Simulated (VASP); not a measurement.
A run of VASP 6.6.1 is set up as follows.

The input INCAR:

```
SYSTEM = CsO2
ALGO = Normal
EDIFF = 1E-6
ENCUT = 1340
GGA_COMPAT = .False.
ISIF = 2
ISMEAR = -1
LASPH = .True.
LCHARG = .False.
LREAL = .False.
LWAVE = .False.
NBANDS = 18
NELM = 120
PREC = Accurate
SIGMA = 0.15
```

KPOINTS

```
k-points
0
Gamma
  8 8 8
  0 0 0
```

Contents of POSCAR:

```
CsO2
1.0
   -2.2385000000      2.2385000000      3.6750000000
    2.2385000000     -2.2385000000      3.6750000000
    2.2385000000      2.2385000000     -3.6750000000
Cs O
1 2
Direct
    0.0000000000      0.0000000000      0.0000000000
    0.4189000000      0.4189000000      0.0000000000
    0.5811000000      0.5811000000      0.0000000000
```

Potentials or basis: VASP PAW LDA potentials, release 64 (Cs_sv, O_h).

The run is started by

```bash
$ cat potpaw_LDA.64/Cs_sv/POTCAR potpaw_LDA.64/O_h/POTCAR > POTCAR
$ mpirun -np 1 vasp_std > vasp.out
```

(1) Estimate the pressure.

(2) What does it give for the band gap on the k mesh?

(3) Estimate the largest force.

Results:

(1) 3.7 GPa.

(2) zero (an odd number of electrons rules out a gap without spin polarisation).

(3) 8.426 eV/Å.

Caveat: the stress differs along the axes, from -3 to 18 GPa; spin-orbit coupling is left out, which moves the levels of the heavy elements; an odd number of electrons without spin polarisation forces a metal; a magnetic or distorted state may lie lower.

Cost: the LDA single point behind this (3 atoms in its input) took 2.9 min (wall time) on one MPI rank of Intel Xeon 6975P-C (Granite Rapids). The host was shared, so the time is rough.
